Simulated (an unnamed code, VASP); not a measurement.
**One calculation of MnSb, two programs**

Contents of INCAR:

```
SYSTEM = MnSb
ALGO = Normal ; EDIFF = 1E-7
ENCUT = 520 ; GGA = PE
ISIF = 2 ; ISMEAR = 0
ISPIN = 2 ; LASPH = .TRUE.
LCHARG = .FALSE. ; LMAXMIX = 4
LORBIT = 11 ; LREAL = .FALSE.
LWAVE = .FALSE. ; MAGMOM = 0 0 4 4
NBANDS = 30 ; NELM = 150
PREC = Accurate ; SIGMA = 0.017
```

File KPOINTS:

```
k-points
0
G
  7 7 5
  0 0 0
```

Contents of POSCAR:

```
MnSb
1.0
    4.1500000000      0.0000000000      0.0000000000
   -2.0750000000      3.5940054257      0.0000000000
    0.0000000000      0.0000000000      5.7800000000
Sb Mn
2 2
Direct
    0.6666666667      0.3333333333      0.7500000000
    0.3333333333      0.6666666667      0.2500000000
    0.0000000000      0.0000000000      0.5000000000
    0.0000000000      0.0000000000      0.0000000000
```

input.yaml

```yaml
crystal:
  lattice:
    - [4.15, 0.0, 0.0]
    - [-2.075, 3.5940054257, 0.0]
    - [0.0, 0.0, 5.78]
  atoms:
    - { symbol: Sb, position: [0.6666666667, 0.3333333333, 0.75] }
    - { symbol: Sb, position: [0.3333333333, 0.6666666667, 0.25] }
    - { symbol: Mn, position: [0.0, 0.0, 0.5], spin: 4.0 }
    - { symbol: Mn, position: [0.0, 0.0, 0.0], spin: 4.0 }
hamiltonian:
  xc: pbe
  pseudopotentials: { kind: paw }
magnetization:
  spin_polarized: true
kpoints:
  mp_grid: { grid: [7, 7, 5] }
scf:
  occupations: { method: gaussian, width: 0.017 }
output:
  forces: true
  stress: true
  eigenvalues: true
  write_density: true
  write_potential: true
  elf: true
  volumetric_format: npy
```

Alike in both runs: task single point; functional PBE; k mesh 7 × 7 × 5; occupations gaussian, width 0.017 eV; collinear spin.

```csv
,VASP,unnamed code
version,VASP 6.6.1,unnamed code
potentials or method,"VASP PAW PBE potentials, release 64 (Sb, Mn_pv)",unnamed-code PAW
plane-wave cutoff (eV),520,420
valence electrons in the cell,36,60
```

|  | VASP | unnamed code | unnamed code less VASP |
| --- | --- | --- | --- |
| gap on the k mesh at the Fermi level (eV) | none | none | - |
| pressure (GPa) | -3.4 | -3.4 | +0.02 |
| traceless stress, the component that is largest in VASP (GPa) | -0.81 | -0.80 | +0.017 |
| net moment per atom (μB) | 1.67 | 1.67 | 0.000 |
| size of the moment on the site where the two differ most (μB) | 3.39 | 3.43 | +0.032 |

Site moments also hang on the region over which each program counts them. A gap of «none» marks a metal or a gap that the smearing closes. With one functional, cell and mesh, what is left measures potentials, basis and numerics. VASP's potentials hold 36 valence electrons a cell and the unnamed code's 60, so a difference there can come from the potentials and not from the codes.

Spin-orbit coupling is off throughout.

How long it took:

- unnamed code: 8.9 s of wall time on 2 threads of an Arm Neoverse V2, started by `dft run input.yaml --threads 2 --pin off --max-ram 5632MiB --backend cpu --events-out ev --progress --plain --runs-dir out`.

Each run was timed once on a shared host, so it is rough. A time includes anything else that the run computed. The unnamed code was a development build.
